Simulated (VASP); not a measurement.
A run of VASP 6.6.1:

File INCAR:

```
PREC = Accurate
ENCUT = 400
EDIFF = 1E-6
ISMEAR = -1
SIGMA = 0.1
LREAL = F
LASPH = T
NELM = 120
ALGO = Normal
ISIF = 2
LWAVE = F
LCHARG = F
GGA = PS
NBANDS = 52
GGA_COMPAT = F
```

Contents of KPOINTS:

```
regular mesh
0
Gamma
  1 2 2
```

Contents of POSCAR:

```
ZnPt3
1.0
    7.7860000000      0.0000000000      0.0000000000
    0.0000000000      3.8930000000      0.0000000000
    0.0000000000      0.0000000000      3.8930000000
Zn Pt
2 6
Direct
   -0.0010816851      0.0070030825     -0.0000195222
    0.5021216286      0.0031872592      0.0038348317
    0.0006435911      0.5005846391      0.4976131518
    0.2505764192     -0.0006157205      0.5034513229
    0.2494419471      0.4962771641      0.0025037246
    0.5014830465      0.5036896995      0.5013475469
    0.7505616491     -0.0024220396      0.5003752890
    0.7504284613      0.5031993321     -0.0006319034
```

Potentials or basis: VASP PAW PBE potentials, release 64 (Zn, Pt).

Launch:

```sh
$ cat potpaw_PBE.64/Zn/POTCAR potpaw_PBE.64/Pt/POTCAR > POTCAR
$ mpirun -np 1 vasp_std > vasp.out
```

Hardware: 1 thread of AMD EPYC 7R13 Processor (Zen 3), with other jobs on the host.

How long does it take, and how much memory?

Wall time 22 s on 1 thread of AMD EPYC 7R13 Processor (Zen 3) (shared host), peak memory 0.16 GiB. Counts: scf iterations 14, k points 4.
